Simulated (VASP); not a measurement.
Input of a VASP 6.6.1 run:

INCAR

```
SYSTEM = BaF2
PREC = Accurate ; ENCUT = 600
EDIFF = 1E-6 ; ISMEAR = 0
SIGMA = 0.01 ; LREAL = .FALSE.
LASPH = .TRUE. ; NELM = 120
ALGO = Normal ; ISIF = 2
LWAVE = .FALSE. ; LCHARG = .FALSE.
GGA = PE ; NBANDS = 19
GGA_COMPAT = .FALSE.
```

File KPOINTS:

```
regular mesh
0
G
  4 4 4
  0 0 0
```

POSCAR

```
BaF2
1.0
    0.0000000000      3.0042488586      3.0042488586
    3.0042488586      0.0000000000      3.0042488586
    3.0042488586      3.0042488586      0.0000000000
Ba F
1 2
Direct
    0.0000000000      0.0000000000      0.0000000000
    0.2500000000      0.2500000000      0.2500000000
    0.7500000000      0.7500000000      0.7500000000
```

Potentials or basis: VASP PAW PBE potentials, release 64 (Ba_sv, F).

Command:

```sh
$ cat potpaw_PBE.64/Ba_sv/POTCAR potpaw_PBE.64/F/POTCAR > POTCAR
$ mpirun -np 1 vasp_std > vasp.out
```

Task: What does it give for the pressure?

Result: 9.9 GPa.

Task: Estimate the band gap on the k mesh.

Result: 7.16 eV (least direct gap 7.31 eV).

Caveat: the k points lie up to 0.45 Å⁻¹ apart; the cell differs from its parent crystal (strain -3.0%); spin-orbit coupling is left out, which moves the levels of the heavy elements. A k mesh can miss the band edges.

Time and hardware: the PBE single point behind this (3 atoms in its input) needed 17 s on one MPI rank of Intel Xeon 6975P-C (Granite Rapids). The host was shared, so the time is rough.
